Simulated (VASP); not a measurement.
# Mo2W (P-3m1) in VASP: further runs

Runs on Mo2W. Level: PBE. Tasks: single point.

Program: VASP 6.6.1. These are calculated values, not measurements. Logs are shortened: lines on timing, memory, paths and dates and some standing lists are left out, and cuts for length are marked.

**1. The cell of the first run**

It takes space group P-3m1 (No. 164, trigonal). Conventional cell: a = 2.995 Å, b = 2.995 Å, c = 6.273 Å, α = 90.00°, β = 90.00°, γ = 120.00°. Mo (site symmetry 3m) has 9 Mo at 2.71 to 2.99 Å and 3 W at 2.72 Å within 3.6 Å. W (site symmetry -3m) has 6 Mo at 2.72 Å and 6 W at 2.99 Å within 3.6 Å.

The cell was generated, and may not be a known phase.

**2. Single point, PBE**

INCAR

```
PREC     = Accurate       # precision mode
ENCUT    = 500            # plane-wave cutoff, eV
EDIFF    = 1E-6           # SCF threshold, eV
ISMEAR   = 0              # smearing method
SIGMA    = 0.2            # smearing width, eV
LREAL    = False          # projectors in reciprocal space
LASPH    = True           # aspherical terms in the spheres
NELM     = 120            # most SCF steps
ALGO     = Normal         # electronic algorithm
ISIF     = 2              # what is computed and relaxed
LWAVE    = False          # write WAVECAR
LCHARG   = True           # write CHGCAR
GGA      = PE             # functional
LELF     = True           # ELF
LVHAR    = True         
NBANDS   = 28             # bands
GGA_COMPAT= False
```

KPOINTS

```
regular mesh
0
Gamma
  6 6 4
```

POSCAR

```
Mo2W
1.0
    2.9947775820      0.0000000000      0.0000000000
   -1.4973887910      2.5935534647      0.0000000000
    0.0000000000      0.0000000000      6.2733357550
Mo W
2 1
Direct
    0.3333333333      0.6666666667      0.3337525878
    0.6666666667      0.3333333333      0.6662474122
    0.0000000000      0.0000000000      0.0000000000
```

Potentials or basis: VASP PAW PBE potentials, release 64 (Mo_sv, W_sv).

Command:

```
cat potpaw_PBE.64/Mo_sv/POTCAR potpaw_PBE.64/W_sv/POTCAR > POTCAR
mpirun -np 1 vasp_std > vasp.out
```

OUTCAR:

```text
PREC = Accurate
   ENCUT = 500
   EDIFF = 1E-6
   ISMEAR = 0
   LREAL = False
   LASPH = True
   NELM = 120
   ISIF = 2
   GGA = PE

 ion  position               nearest neighbor table
   1  0.333  0.667  0.334-   2 2.71   2 2.71   2 2.71   3 2.72   3 2.72   3 2.72
   2  0.667  0.333  0.666-   1 2.71   1 2.71   1 2.71   3 2.72   3 2.72   3 2.72
   3  0.000  0.000  0.000-   1 2.72   2 2.72   2 2.72   1 2.72   2 2.72   1 2.72

  LATTYP: Found a hexagonal cell.
 ALAT       =     2.9947775820
 C/A-ratio  =     2.0947584865

  Lattice vectors:

 A1 = (   2.9947775820,   0.0000000000,   0.0000000000)
 A2 = (  -1.4973887910,   2.5935534647,   0.0000000000)
 A3 = (   0.0000000000,   0.0000000000,   6.2733357550)

Analysis of symmetry for initial positions (statically):
=====================================================================
 Subroutine PRICEL returns:
 Original cell was already a primitive cell.

 Routine SETGRP: Setting up the symmetry group for a
 hexagonal supercell.

 Subroutine GETGRP returns: Found 12 space group operations
 (whereof 12 operations were pure point group operations)
 out of a pool of 24 trial point group operations.

The static configuration has the point symmetry D_3d.

Analysis of symmetry for dynamics (positions and initial velocities):
=====================================================================
 Subroutine PRICEL returns:
 Original cell was already a primitive cell.

 Routine SETGRP: Setting up the symmetry group for a
 hexagonal supercell.

 Subroutine GETGRP returns: Found 12 space group operations
 (whereof 12 operations were pure point group operations)
 out of a pool of 24 trial point group operations.

The dynamic configuration has the point symmetry D_3d.

 Subroutine INISYM returns: Found 12 space group operations
 (whereof 12 operations are pure point group operations),
 and found     1 'primitive' translations

----------------------------------------------------------------------------------------

                                     Primitive cell

  volume of cell :      48.7257

  direct lattice vectors                    reciprocal lattice vectors
     2.994777582  0.000000000  0.000000000     0.333914614  0.192785692  0.000000000
    -1.497388791  2.593553465  0.000000000     0.000000000  0.385571384  0.000000000
     0.000000000  0.000000000  6.273335755     0.000000000  0.000000000  0.159404827

  length of vectors
     2.994777582  2.994777582  6.273335755     0.385571384  0.385571384  0.159404827

  position of ions in fractional coordinates (direct lattice)
     0.333333333  0.666666667  0.333752588
     0.666666667  0.333333333  0.666247412
     0.000000000  0.000000000  0.000000000

  ion indices of the primitive-cell ions
   primitive index   ion index
                 1           1
                 2           2
                 3           3

----------------------------------------------------------------------------------------

 KPOINTS: regular mesh

Automatic generation of k-mesh.
 Grid dimensions read from file:
 generate k-points for:    6    6    4

 Generating k-lattice:

  Cartesian coordinates                     Fractional coordinates (reciprocal lattice)
     0.055652436  0.032130949  0.000000000     0.166666667 -0.000000000  0.000000000
     0.000000000  0.064261897  0.000000000     0.000000000  0.166666667  0.000000000
     0.000000000  0.000000000  0.039851207     0.000000000  0.000000000  0.250000000

  Length of vectors
     0.064261897  0.064261897  0.039851207

  Shift w.r.t. Gamma in fractional coordinates (k-lattice)
     0.000000000  0.000000000  0.000000000

 Subroutine IBZKPT returns following result:
 ===========================================

 Found     24 irreducible k-points:

 Following reciprocal coordinates:
            Coordinates               Weight
  0.000000  0.000000  0.000000      1.000000
  0.166667  0.000000  0.000000      6.000000
  0.333333  0.000000  0.000000      6.000000
  0.500000  0.000000  0.000000      3.000000
  0.166667  0.166667  0.000000      6.000000
  0.333333  0.166667  0.000000     12.000000
[... 16 lines left out ...]
  0.333333  0.166667  0.500000     12.000000
  0.333333  0.333333  0.500000      2.000000
   k-points           NKPTS =     24   k-points in BZ     NKDIM =     24   number of bands    NBANDS=     28
   number of dos      NEDOS =    301   number of ions     NIONS =      3
   total plane-waves  NPLWV =  27648
   dimension x,y,z NGX =    24 NGY =   24 NGZ =   48
   dimension x,y,z NGXF=    48 NGYF=   48 NGZF=   96
   ions per type =               2   1
   NGX,Y,Z   is equivalent  to a cutoff of  13.32, 13.32, 12.72 a.u.
   NGXF,Y,Z  is equivalent  to a cutoff of  26.65, 26.65, 25.44 a.u.
 SYSTEM =  unknown system
   PREC   = accura    normal or accurate (medium, high low for compatibility)
   ISTART =      0    job   : 0-new  1-cont  2-samecut
   ICHARG =      2    charge: 1-file 2-atom 10-const
   ISPIN  =      1    spin polarized calculation?
   LNONCOLLINEAR =      F non collinear calculations
   LSORBIT =      F    spin-orbit coupling
   LASPH  =      T    aspherical Exc in radial PAW
   ENCUT  =  500.0 eV  36.75 Ry    6.06 a.u.   5.46  5.46 11.44*2*pi/ulx,y,z
   NELM   =    120;   NELMIN=  2; NELMDL= -5     # of ELM steps
   EDIFF  = 0.1E-05   stopping-criterion for ELM
   LREAL  =      F    real-space projection
   EDIFFG = 0.1E-04   stopping-criterion for IOM
   NSW    =      0    number of steps for IOM
   IBRION =     -1    ionic relax: 0-MD 1-quasi-New 2-CG
   NFREE  =      0    steps in history (QN), initial steepest desc. (CG)
   ISIF   =      2    stress and relaxation
   ISYM   =      2    0-nonsym 1-usesym 2-fastsym
   POTIM  = 0.5000    time-step for ionic-motion
   TEBEG  =    0.0;   TEEND  =   0.0 temperature during run
   PSTRESS=    0.0 pullay stress
   NELECT =      42.0000    total number of electrons
   NUPDOWN=      -1.0000    fix difference up-down
   EMIN   =  10.00;   EMAX   =-10.00  energy-range for DOS
   EFERMI =   0.00;   METHOD = LEGACY
   ISMEAR =     0;   SIGMA  =   0.20  broadening in eV -4-tet -1-fermi 0-gaus
   EFERMI_NEDOS =   21; number of points for ismear=-14 and -15
   IALGO  =     38    algorithm
   IMIX   =      4    mixing-type and parameters
     AMIX     =   0.40;   BMIX     =  1.00
     AMIX_MAG =   1.60;   BMIX_MAG =  1.00
  volume/ion in A,a.u.               =      16.24       109.61
  Fermi-wavevector in a.u.,A,eV,Ry     =   1.558016  2.944223 33.026957  2.427413
  Thomas-Fermi vector in A             =   2.661582
   LORBIT       =      0    0 simple, 1 ext, 2 COOP (PROOUT), +10 PAW based schemes
   GGA     = PE    functional components
   LHFCALC =     F    Hartree Fock is set to
   AEXX    =    0.0000 exact exchange contribution
   IVDW    =     0    specifies the selected vdW correction
   LEPSILON=     F    determine dielectric tensor
   LRPA    =     F    only Hartree local field effects (RPA)
 non-spin polarized calculation
 Gauss-broadening in eV      SIGMA  =   0.20
  energy-cutoff  :      500.00
  volume of cell :       48.73
 maximum number of plane-waves:      1271
 NGX is ok and might be reduce to    24

 number of electron      42.0000000 magnetization

 Free energy of the ion-electron system (eV)
  ---------------------------------------------------
  ext. energy  EPLUGINS =         0.00000000
  ---------------------------------------------------
  free energy    TOTEN  =       -33.70727539 eV

  energy without entropy =      -33.65120384  energy(sigma->0) =      -33.67923962

 E-fermi :  11.5610     XC(G=0): -13.2512

 val. band max:       11.5488073454   @ k =   0.3333   0.0000   0.0000
 cond. band min:      11.5623421182   @ k =   0.1667   0.0000   0.5000
 fundamental gap:      0.0135347728
 Fermi energy:        11.5610366868

 k-point     1 :       0.0000    0.0000    0.0000
  band No.  band energies     occupation
      1     -62.3643      2.00000
      2     -49.3743      2.00000
      3     -49.1920      2.00000
      4     -26.7089      2.00000
      5     -26.3052      2.00000
      6     -26.3052      2.00000
[... 20 lines left out ...]
     27      13.8576      0.00000
     28      13.8576      0.00000

 k-point     2 :       0.1667    0.0000    0.0000
  band No.  band energies     occupation
      1     -62.3549      2.00000
      2     -49.3448      2.00000
      3     -49.1835      2.00000
      4     -26.6859      2.00000
      5     -26.4584      2.00000
      6     -26.3404      2.00000
[... 20 lines left out ...]
     27      13.8754      0.00000
     28      15.1009      0.00000

 k-point     3 :       0.3333    0.0000    0.0000
  band No.  band energies     occupation
      1     -62.3360      2.00000
      2     -49.2790      2.00000
      3     -49.1729      2.00000
      4     -26.7490      2.00000
      5     -26.6388      2.00000
      6     -26.4101      2.00000
[... 20 lines left out ...]
     27      14.5592      0.00000
     28      16.4665      0.00000

 k-point     4 :       0.5000    0.0000    0.0000
  band No.  band energies     occupation
      1     -62.3265      2.00000
      2     -49.2373      2.00000
      3     -49.1762      2.00000
      4     -26.8876      2.00000
      5     -26.6147      2.00000
      6     -26.4446      2.00000
[... 578 lines left out ...]
     27      14.8029      0.00000
     28      15.0199      0.00000

 k-point    23 :       0.3333    0.1667    0.5000
  band No.  band energies     occupation
      1     -62.3265      2.00000
      2     -49.2374      2.00000
      3     -49.1761      2.00000
      4     -26.8157      2.00000
      5     -26.6108      2.00000
      6     -26.5237      2.00000
[... 20 lines left out ...]
     27      15.7024      0.00000
     28      15.9769      0.00000

 k-point    24 :       0.3333    0.3333    0.5000
  band No.  band energies     occupation
      1     -62.3218      2.00000
      2     -49.1972      2.00000
      3     -49.1972      2.00000
      4     -26.7171      2.00000
      5     -26.7171      2.00000
      6     -26.5987      2.00000
[... 20 lines left out ...]
     27      15.2650      0.00000
     28      19.1646      0.00000

------------------------ aborting loop because EDIFF is reached ----------------------------------------

  FORCE on cell =-STRESS in cart. coord.  units (eV):
  Direction    XX          YY          ZZ          XY          YZ          ZX
  --------------------------------------------------------------------------------------
  -------------------------------------------------------------------------------------
  Total        0.1957554      0.1957554      0.4114513      0.0000000      0.0000000     -0.0000000
  in kB        6.4367420      6.4367420     13.5291549      0.0000000      0.0000000     -0.0000000
  external PRESSURE =       8.8008796 kB  Pullay stress =       0.0000000 kB

 VOLUME and BASIS-vectors are now :
 -----------------------------------------------------------------------------
  energy-cutoff  :      500.00
  volume of cell :       48.73
      direct lattice vectors                 reciprocal lattice vectors
     2.994777582  0.000000000  0.000000000     0.333914614  0.192785692  0.000000000
    -1.497388791  2.593553465  0.000000000     0.000000000  0.385571384  0.000000000
     0.000000000  0.000000000  6.273335755     0.000000000  0.000000000  0.159404827

 POSITION                                       TOTAL-FORCE (eV/Angst)
 -----------------------------------------------------------------------------------
     -0.00000      1.72904      2.09374         0.000000      0.000000      0.011790
      1.49739      0.86452      4.17959        -0.000000     -0.000000     -0.011790
      0.00000      0.00000      0.00000         0.000000      0.000000      0.000000
 -----------------------------------------------------------------------------------
    total drift:                               -0.000000      0.000000     -0.000000

  FREE ENERGIE OF THE ION-ELECTRON SYSTEM (eV)
  ---------------------------------------------------
  free  energy   TOTEN  =       -33.7072753944 eV

  energy  without entropy=      -33.6512038363  energy(sigma->0) =      -33.67923962
```

It took 29 s on 1 thread of Intel Xeon 8481C, shared host; peak memory 0.18 GiB.

What came out:

```
Free energy            : -33.7073 eV
Pressure               : 0.9 GPa
Largest force          : 0.012 eV/Å
Band gap on the k mesh : zero (bands 21 and 22 overlap by 1.30 eV)
```

Forces in eV/Å, atoms in the order of the input:
```
Mo   0.000  0.000  0.012
Mo   0.000  0.000 -0.012
W    0.000  0.000  0.000
```

Levels at points of the mesh, in eV from the Fermi level:
```tsv
k point	band 19	band 20	band 21	band 22	band 23	band 24
(0.00, 0.00, 0.00)	-1.19	-1.13	-1.13	0.01	0.11	0.88
(0.50, 0.00, 0.00)	-1.12	-0.98	-0.71	-0.51	2.78	2.99
(0.00, 0.00, 0.50)	-1.14	-1.03	-1.03	-0.51	-0.39	1.05
(0.50, 0.00, 0.50)	0.16	0.42	0.51	0.58	1.83	2.29
```

Caveat: the k points lie up to 0.40 Å⁻¹ apart, too coarse for converged energies and pressures of a metal; spin-orbit coupling is left out, which moves the levels of the heavy elements.

**3. Single point, PBE**

This run uses another cell than the first one, of 15.90 Å³/atom.

INCAR

```
PREC = Accurate ; ENCUT = 500
EDIFF = 1E-6 ; ISMEAR = 0
SIGMA = 0.1 ; LREAL = False
LASPH = True ; NELM = 120
ALGO = Normal ; ISIF = 2
LWAVE = False ; LCHARG = True
GGA = PE ; LELF = True
LVHAR = True ; NBANDS = 28
GGA_COMPAT = False
```

KPOINTS

```
Automatic mesh
0
Gamma
  6 6 6
```

POSCAR

```
Mo2W
1.0
    4.4827127671      0.0000000000      0.0000000000
   -2.2413563836      3.8821431342      0.0000000000
    0.0000000000      0.0000000000      2.7405869444
Mo W
2 1
Direct
    0.3333333333      0.6666666667      0.6659385227
    0.6666666667      0.3333333333      0.3340614773
    0.0000000000      0.0000000000      0.0000000000
```

Potentials or basis: VASP PAW PBE potentials, release 64 (Mo_sv, W_sv).

Command:

```
cat potpaw_PBE.64/Mo_sv/POTCAR potpaw_PBE.64/W_sv/POTCAR > POTCAR
mpirun -np 1 vasp_std > vasp.out
```

It took 26 s on 1 thread of Intel Xeon 8481C, shared host; peak memory 0.19 GiB.

Results (log left out):

```yaml
Free_energy: -34.8671 eV
Pressure: 0.1 GPa
Largest_force: 0.031 eV/Å
Band_gap_on_the_k_mesh: zero (bands 21 and 22 overlap by 3.25 eV)
```

Forces in eV/Å, atoms in the order of the input:
```
Mo   0.000  0.000 -0.031
Mo   0.000  0.000  0.031
W    0.000  0.000  0.000
```

Stress tensor (GPa, compression positive):
```
 0.42  0.00  0.00
 0.00  0.42  0.00
 0.00  0.00 -0.64
```

Levels at points of the mesh, in eV from the Fermi level:
```csv
k point,band 18,band 19,band 20,band 21,band 22,band 23,band 24,band 25
"(0.00, 0.00, 0.00)",-2.34,-2.34,-1.34,-1.31,-1.31,1.72,1.72,2.02
"(0.50, 0.00, 0.00)",-2.47,-2.35,-2.30,0.73,1.04,1.23,1.69,1.95
"(0.00, 0.00, 0.50)",-3.16,-3.16,-3.08,1.94,1.94,2.51,2.51,4.15
"(0.50, 0.00, 0.50)",-3.41,-1.91,-1.81,1.07,1.24,1.51,1.78,2.53
```

Caveat: the k points lie up to 0.38 Å⁻¹ apart, too coarse for converged energies and pressures of a metal; spin-orbit coupling is left out, which moves the levels of the heavy elements.

The gap in the log of VASP goes by the Fermi energy; the results here count the filled bands.